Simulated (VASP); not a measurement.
Wanted: the native input for a VASP 6.6.1 run.

```
Task                   : single point
Functional             : PBE
Potentials or basis    : VASP PAW PBE potentials, release 64 (Sn_d, O)
Cutoff                 : 520 eV
k mesh                 : 14 × 14 × 14
Occupations            : fermi-dirac, width 0.03 eV
Spin                   : no spin polarisation
Dipole correction      : no
Further INCAR settings : ALGO = Normal; EDIFF = 1e-06; NBANDS = 17
```

The structure of SnO (rocksalt type) lies in POSCAR:

```
SnO
1.0
    0.0000000000      2.6009402579      2.6009402579
    2.6009402579      0.0000000000      2.6009402579
    2.6009402579      2.6009402579      0.0000000000
Sn O
1 1
Direct
    0.0000000000      0.0000000000      0.0000000000
    0.5000000000      0.5000000000      0.5000000000
```

This cell differs from its parent crystal: volume scaled by 1.05.

These files were run (other wordings do the same):

INCAR

```
SYSTEM = SnO
PREC = Accurate
ENCUT = 520
EDIFF = 1E-6
ISMEAR = -1
SIGMA = 0.03
LREAL = .FALSE.
LASPH = .TRUE.
NELM = 100
ALGO = Normal
ISIF = 2
LWAVE = .FALSE.
LCHARG = .FALSE.
GGA = PE
NBANDS = 17
```

KPOINTS

```
Automatic mesh
0
G
  14 14 14
  0 0 0
```

Potentials or basis: VASP PAW PBE potentials, release 64 (Sn_d, O).

Launch:

```console
$ cat potpaw_PBE.64/Sn_d/POTCAR potpaw_PBE.64/O/POTCAR > POTCAR
$ mpirun -np 1 vasp_std > vasp.out
```

Results of the run:

* Pressure: -4.0 GPa
* Band gap on the k mesh: 0.03 eV, direct

Caveat: spin-orbit coupling is left out, which moves the levels of the heavy elements.

Wall time 38 s on 1 thread of Intel(R) Xeon(R) 6975P-C (Granite Rapids) (shared host), peak memory 0.19 GiB.
